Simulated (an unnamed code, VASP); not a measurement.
## Nb3B in VASP and in the unnamed code

```
Nb B
1.0
    -2.55730    2.55730    2.55730
     2.55730   -2.55730    2.55730
     2.55730    2.55730   -2.55730
Nb B
3 1
Direct
  0.00000 0.50000 0.50000
  0.50000 0.00000 0.50000
  0.50000 0.50000 0.00000
  0.00000 0.00000 0.00000
```

Alike in both runs: task relaxation of cell and atoms; functional PBE; k mesh 12 × 12 × 12; occupations gaussian, width 0.1 eV; no spin polarisation.

```csv
,VASP,unnamed code
version,VASP 6.6.1,unnamed code
potentials or method,"VASP PAW PBE potentials, release 64 (Nb_sv, B)","scalar-relativistic, plane waves, PAW"
plane-wave cutoff (eV),600,420
valence electrons in the cell,42,42
```

|  | VASP | unnamed code | unnamed code less VASP |
| --- | --- | --- | --- |
| gap on the k mesh at the Fermi level, each at its own relaxed structure (eV) | none | none | - |
| relaxed volume (Å³/atom) | 16.85 | 16.87 | +0.018 |
| relaxed length of the cell vector where the two differ most in proportion (Å) | 4.440 | 4.442 | +0.0016 |

A gap of «none» marks a metal or a gap that the smearing closes.

Cost of the runs:

|  | VASP | unnamed code |
| --- | --- | --- |
| wall time | not given | 56 s |
| run on | 1 core | 1 thread |
| processor | Intel Xeon 6975P-C (Granite Rapids) | Arm Neoverse N1 |
| launch command | `mpirun -np 1 vasp_std > vasp.out` | `dft run input.yaml --threads 1 --pin off --max-ram 2560MiB --backend cpu --events-out ev --progress --plain --runs-dir out` |

Each time is that of a single run on a host shared with other jobs, which can slow it. The unnamed code's time covers its whole relaxation, of 4 steps. The unnamed code was a development build.
